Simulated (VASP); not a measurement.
# C (Cmme) in VASP: notebook

The runs below take C through single point, with PBE.

Program: VASP 6.6.1. These are calculated values, not measurements. Logs are shortened: lines on timing, memory, paths and dates and some standing lists are left out, and cuts for length are marked.

### Step 1. The cell of the first run

Symmetry: Cmme, No. 67, orthorhombic system. The conventional cell has a = 2.467 Å, b = 4.272 Å, c = 8.707 Å, α = 90.00°, β = 90.00°, γ = 90.00°. C (site symmetry m) has 3 C at 1.42 Å within 1.9 Å.

### Step 2. Single point, PBE (atoms displaced along a vibrational mode)

File INCAR:

```
ALGO = Normal
EDIFF = 1E-7
ENCUT = 520
GGA = PE
ISIF = 2
ISMEAR = 0
LASPH = T
LCHARG = F
LREAL = F
LWAVE = F
NBANDS = 16
NELM = 100
PREC = Accurate
SIGMA = 0.15
```

File KPOINTS:

```
k-points
0
Gamma
  18 18 6
```

File POSCAR:

```
C
1.0
    1.2332770792     -2.1360444277      0.0000000000
    1.2332770792      2.1360444277      0.0000000000
    0.0000000000      0.0000000000      8.7070252276
C
4
Direct
    0.0833330541      0.9166669459      0.7895382272
    0.5833330541      0.4166669459      0.2104617728
    0.9166669459      0.0833330541      0.2104617728
    0.4166669459      0.5833330541      0.7895382272
```

Potentials or basis: VASP PAW PBE potentials, release 64 (C).

Started as:

```console
$ cat potpaw_PBE.64/C/POTCAR > POTCAR
$ mpirun -np 1 vasp_std > vasp.out
```

OUTCAR:

```text
EDIFF = 1E-7
   ENCUT = 520
   GGA = PE
   ISIF = 2
   ISMEAR = 0
   LASPH = T
   LREAL = F
   NELM = 100
   PREC = Accurate

 ion  position               nearest neighbor table
   1  0.083  0.917  0.790-   4 1.42   4 1.42   4 1.42
   2  0.583  0.417  0.210-   3 1.42   3 1.42   3 1.42
   3  0.917  0.083  0.210-   2 1.42   2 1.42   2 1.42
   4  0.417  0.583  0.790-   1 1.42   1 1.42   1 1.42

  LATTYP: Found a base centered orthorhombic cell.
 ALAT       =     2.4665541584
 B/A-ratio  =     1.7320069137
 C/A-ratio  =     3.5300361024

  Lattice vectors:

 A1 = (   1.2332770792,  -2.1360444277,   0.0000000000)
 A2 = (   1.2332770792,   2.1360444277,   0.0000000000)
 A3 = (   0.0000000000,   0.0000000000,   8.7070252276)

Analysis of symmetry for initial positions (statically):
=====================================================================
 Subroutine PRICEL returns:
 Original cell was already a primitive cell.

 Routine SETGRP: Setting up the symmetry group for a
 base centered orthorhombic supercell.

 Subroutine GETGRP returns: Found  8 space group operations
 (whereof  4 operations were pure point group operations)
 out of a pool of  8 trial point group operations.

The static configuration has the point symmetry C_2h.
 The point group associated with its full space group is D_2h.

Analysis of symmetry for dynamics (positions and initial velocities):
=====================================================================
 Subroutine PRICEL returns:
 Original cell was already a primitive cell.

 Routine SETGRP: Setting up the symmetry group for a
 base centered orthorhombic supercell.

 Subroutine GETGRP returns: Found  8 space group operations
 (whereof  4 operations were pure point group operations)
 out of a pool of  8 trial point group operations.

The dynamic configuration has the point symmetry C_2h.
 The point group associated with its full space group is D_2h.

 Subroutine INISYM returns: Found  8 space group operations
 (whereof  4 operations are pure point group operations),
 and found     1 'primitive' translations

----------------------------------------------------------------------------------------

                                     Primitive cell

  volume of cell :      45.8744

  direct lattice vectors                    reciprocal lattice vectors
     1.233277079 -2.136044428  0.000000000     0.405423897 -0.234077528  0.000000000
     1.233277079  2.136044428  0.000000000     0.405423897  0.234077528  0.000000000
     0.000000000  0.000000000  8.707025228     0.000000000  0.000000000  0.114849788

  length of vectors
     2.466507278  2.466507278  8.707025228     0.468146159  0.468146159  0.114849788

  position of ions in fractional coordinates (direct lattice)
     0.083333054  0.916666946  0.789538227
     0.583333054  0.416666946  0.210461773
     0.916666946  0.083333054  0.210461773
     0.416666946  0.583333054  0.789538227

  ion indices of the primitive-cell ions
   primitive index   ion index
                 1           1
                 2           2
                 3           3
                 4           4

----------------------------------------------------------------------------------------

 KPOINTS: k-points

Automatic generation of k-mesh.
 Grid dimensions read from file:
 generate k-points for:   18   18    6

 Generating k-lattice:

  Cartesian coordinates                     Fractional coordinates (reciprocal lattice)
     0.022523550 -0.013004307  0.000000000     0.055555556  0.000000000  0.000000000
     0.022523550  0.013004307  0.000000000     0.000000000  0.055555556  0.000000000
     0.000000000  0.000000000  0.019141631     0.000000000  0.000000000  0.166666667

  Length of vectors
     0.026008120  0.026008120  0.019141631

  Shift w.r.t. Gamma in fractional coordinates (k-lattice)
     0.000000000  0.000000000  0.000000000

 Subroutine IBZKPT returns following result:
 ===========================================

 Found    364 irreducible k-points:

 Following reciprocal coordinates:
            Coordinates               Weight
  0.000000  0.000000  0.000000      1.000000
  0.055556  0.000000  0.000000      4.000000
  0.111111  0.000000  0.000000      4.000000
  0.166667  0.000000  0.000000      4.000000
  0.222222  0.000000  0.000000      4.000000
  0.277778  0.000000  0.000000      4.000000
[... 16 lines left out ...]
 -0.277778  0.055556  0.000000      4.000000
 -0.222222  0.055556  0.000000      4.000000
 [... further k-points ...]
   k-points           NKPTS =    364   k-points in BZ     NKDIM =    364   number of bands    NBANDS=     16
   number of dos      NEDOS =    301   number of ions     NIONS =      4
   total plane-waves  NPLWV =  22680
   dimension x,y,z NGX =    18 NGY =   18 NGZ =   70
   dimension x,y,z NGXF=    36 NGYF=   36 NGZF=  140
   ions per type =               4
   NGX,Y,Z   is equivalent  to a cutoff of  12.13, 12.13, 13.37 a.u.
   NGXF,Y,Z  is equivalent  to a cutoff of  24.26, 24.26, 26.73 a.u.
 SYSTEM =  unknown system
   PREC   = accura    normal or accurate (medium, high low for compatibility)
   ISTART =      0    job   : 0-new  1-cont  2-samecut
   ICHARG =      2    charge: 1-file 2-atom 10-const
   ISPIN  =      1    spin polarized calculation?
   LNONCOLLINEAR =      F non collinear calculations
   LSORBIT =      F    spin-orbit coupling
   LASPH  =      T    aspherical Exc in radial PAW
   ENCUT  =  520.0 eV  38.22 Ry    6.18 a.u.   4.59  4.59 16.19*2*pi/ulx,y,z
   NELM   =    100;   NELMIN=  2; NELMDL= -5     # of ELM steps
   EDIFF  = 0.1E-06   stopping-criterion for ELM
   LREAL  =      F    real-space projection
   EDIFFG = 0.1E-05   stopping-criterion for IOM
   NSW    =      0    number of steps for IOM
   IBRION =     -1    ionic relax: 0-MD 1-quasi-New 2-CG
   NFREE  =      0    steps in history (QN), initial steepest desc. (CG)
   ISIF   =      2    stress and relaxation
   ISYM   =      2    0-nonsym 1-usesym 2-fastsym
   POTIM  = 0.5000    time-step for ionic-motion
   TEBEG  =    0.0;   TEEND  =   0.0 temperature during run
   PSTRESS=    0.0 pullay stress
   NELECT =      16.0000    total number of electrons
   NUPDOWN=      -1.0000    fix difference up-down
   EMIN   =  10.00;   EMAX   =-10.00  energy-range for DOS
   EFERMI =   0.00;   METHOD = LEGACY
   ISMEAR =     0;   SIGMA  =   0.15  broadening in eV -4-tet -1-fermi 0-gaus
   EFERMI_NEDOS =   21; number of points for ismear=-14 and -15
   IALGO  =     38    algorithm
   IMIX   =      4    mixing-type and parameters
     AMIX     =   0.40;   BMIX     =  1.00
     AMIX_MAG =   1.60;   BMIX_MAG =  1.00
  volume/ion in A,a.u.               =      11.47        77.39
  Fermi-wavevector in a.u.,A,eV,Ry     =   1.152368  2.177660 18.067889  1.327952
  Thomas-Fermi vector in A             =   2.289020
   LORBIT       =      0    0 simple, 1 ext, 2 COOP (PROOUT), +10 PAW based schemes
   GGA     = PE    functional components
   LHFCALC =     F    Hartree Fock is set to
   AEXX    =    0.0000 exact exchange contribution
   IVDW    =     0    specifies the selected vdW correction
   LEPSILON=     F    determine dielectric tensor
   LRPA    =     F    only Hartree local field effects (RPA)
 non-spin polarized calculation
 Gauss-broadening in eV      SIGMA  =   0.15
  energy-cutoff  :      520.00
  volume of cell :       45.87
 maximum number of plane-waves:      1260
   NGX =  9   NGY =  9   NGZ = 33

 number of electron      15.9999993 magnetization

 Free energy of the ion-electron system (eV)
  ---------------------------------------------------
  ext. energy  EPLUGINS =         0.00000000
  ---------------------------------------------------
  free energy    TOTEN  =       -36.89540359 eV

  energy without entropy =      -36.89434170  energy(sigma->0) =      -36.89487265

 E-fermi :   2.6398     XC(G=0):  -8.5651

 val. band max:        2.5792056203   @ k =   0.3333   0.3333   0.5000
 cond. band min:       2.6989290038   @ k =   0.3333   0.3333   0.5000
 fundamental gap:      0.1197233835
 Fermi energy:         2.6398411330

 k-point     1 :       0.0000    0.0000    0.0000
  band No.  band energies     occupation
      1     -16.9081      2.00000
      2     -16.8321      2.00000
      3      -5.3005      2.00000
      4      -4.6194      2.00000
      5      -0.4013      2.00000
      6      -0.3990      2.00000
[... 8 lines left out ...]
     15      11.5841      0.00000
     16      14.0476      0.00000

 k-point     2 :       0.0556    0.0000    0.0000
  band No.  band energies     occupation
      1     -16.8350      2.00000
      2     -16.7594      2.00000
      3      -5.2124      2.00000
      4      -4.5336      2.00000
      5      -0.6985      2.00000
      6      -0.6924      2.00000
[... 8 lines left out ...]
     15      11.6900      0.00000
     16      13.7858      0.00000

 k-point     3 :       0.1111    0.0000    0.0000
  band No.  band energies     occupation
      1     -16.6160      2.00000
      2     -16.5416      2.00000
      3      -4.9489      2.00000
      4      -4.2772      2.00000
      5      -1.5176      2.00000
      6      -1.5079      2.00000
[... 8 lines left out ...]
     15      12.1520      0.00000
     16      13.0488      0.00000

 k-point     4 :       0.1667    0.0000    0.0000
  band No.  band energies     occupation
      1     -16.2522      2.00000
      2     -16.1796      2.00000
      3      -4.5131      2.00000
      4      -3.8538      2.00000
      5      -2.6937      2.00000
      6      -2.6792      2.00000
[... 8 lines left out ...]
     15      12.4323      0.00000
     16      13.4845      0.00000
[... 324 lines left out ...]
 k-point    22 :      -0.3333    0.0556    0.0000
  band No.  band energies     occupation
      1     -14.6719      2.00000
      2     -14.6073      2.00000
      3      -6.2527      2.00000
      4      -6.2252      2.00000
      5      -3.1538      2.00000
      6      -3.1473      2.00000
[... 8 lines left out ...]
     15      14.2412      0.00000
     16      16.9130      0.00000

 k-point    23 :      -0.2778    0.0556    0.0000
  band No.  band energies     occupation
      1     -15.3858      2.00000
      2     -15.3176      2.00000
      3      -4.8013      2.00000
      4      -4.7802      2.00000
      5      -3.4864      2.00000
      6      -2.8597      2.00000
[... 8 lines left out ...]
     15      13.4314      0.00000
     16      15.4801      0.00000

 k-point    24 :      -0.2222    0.0556    0.0000
  band No.  band energies     occupation
      1     -15.9623      2.00000
      2     -15.8912      2.00000
      3      -4.1677      2.00000
      4      -3.5183      2.00000
      5      -3.4078      2.00000
      6      -3.3934      2.00000
[... 8 lines left out ...]
     15      12.7680      0.00000
     16      13.9705      0.00000

 [... further k-points ...]
[... 5 lines left out ...]
  --------------------------------------------------------------------------------------
  -------------------------------------------------------------------------------------
  Total        0.1482067      0.1305984      0.1140004      0.0000000      0.0000000      0.0000000
  in kB        5.1761584      4.5611856      3.9814966      0.0000000      0.0000000      0.0000000
  external PRESSURE =       4.5729468 kB  Pullay stress =       0.0000000 kB

 VOLUME and BASIS-vectors are now :
 -----------------------------------------------------------------------------
  energy-cutoff  :      520.00
  volume of cell :       45.87
      direct lattice vectors                 reciprocal lattice vectors
     1.233277079 -2.136044428  0.000000000     0.405423897 -0.234077528  0.000000000
     1.233277079  2.136044428  0.000000000     0.405423897  0.234077528  0.000000000
     0.000000000  0.000000000  8.707025228     0.000000000  0.000000000  0.114849788

 POSITION                                       TOTAL-FORCE (eV/Angst)
 -----------------------------------------------------------------------------------
      1.23328      1.78004      6.87453         0.000000      0.000627     -0.020672
      1.23328     -0.35601      1.83250         0.000000      0.000627      0.020672
      1.23328     -1.78004      1.83250         0.000000     -0.000627      0.020672
      1.23328      0.35601      6.87453         0.000000     -0.000627     -0.020672
 -----------------------------------------------------------------------------------
    total drift:                                0.000000     -0.000000     -0.000000

  FREE ENERGIE OF THE ION-ELECTRON SYSTEM (eV)
  ---------------------------------------------------
  free  energy   TOTEN  =       -36.8954035933 eV

  energy  without entropy=      -36.8943417016  energy(sigma->0) =      -36.89487265
```

Run time: 2.5 min. Hardware: 1 thread of AMD EPYC 9R45 (Zen 5), shared host; peak memory 0.27 GiB.

Results:

```yaml
Free_energy: -36.8954 eV
Pressure: 0.5 GPa
Largest_force: 0.021 eV/Å
```

Forces on the atoms (eV/Å):
```
C    0.000  0.001 -0.021
C    0.000  0.001  0.021
C    0.000 -0.001  0.021
C    0.000 -0.001 -0.021
```

Stress tensor (GPa, compression positive):
```
0.52 0.00 0.00
0.00 0.46 0.00
0.00 0.00 0.40
```

Caveat: the cell differs from its parent crystal (atoms displaced along a vibrational mode); this functional lacks dispersion, which binds layers or chains, so the pressure and a relaxed spacing across them are unreliable.

### Step 3. Single point, PBE

File INCAR:

```
PREC = Accurate
ENCUT = 520
EDIFF = 1E-7
ISMEAR = 0
SIGMA = 0.15
LREAL = F
LASPH = T
NELM = 80
ALGO = Normal
ISIF = 2
LWAVE = F
LCHARG = F
GGA = PE
NBANDS = 16
```

File KPOINTS:

```
Automatic mesh
0
Gamma
  18 18 6
```

File POSCAR:

```
C
1.0
    1.2332770792     -2.1360444277      0.0000000000
    1.2332770792      2.1360444277      0.0000000000
    0.0000000000      0.0000000000      8.7070252276
C
4
Direct
    0.0833328828      0.9166671172      0.7306891959
    0.5833328828      0.4166671172      0.2693108041
    0.9166671172      0.0833328828      0.2693108041
    0.4166671172      0.5833328828      0.7306891959
```

Potentials or basis: VASP PAW PBE potentials, release 64 (C).

Started as:

```console
$ cat potpaw_PBE.64/C/POTCAR > POTCAR
$ mpirun -np 1 vasp_std > vasp.out
```

It took 2.2 min on 1 thread of AMD EPYC 9R45 (Zen 5), shared host; peak memory 0.27 GiB.

It converged, with:

| Property | Result |
| --- | --- |
| Free energy | -36.9035 eV |
| Pressure | 0.4 GPa |
| Largest force | 0.005 eV/Å |

Forces on the atoms (eV/Å):
```
C    0.000  0.000  0.005
C    0.000  0.000 -0.005
C    0.000  0.000 -0.005
C    0.000  0.000  0.005
```

Stress tensor (GPa, compression positive):
```
0.54 0.00 0.00
0.00 0.53 0.00
0.00 0.00 0.02
```

Caveat: this functional lacks dispersion, which binds layers or chains, so the pressure and a relaxed spacing across them are unreliable.
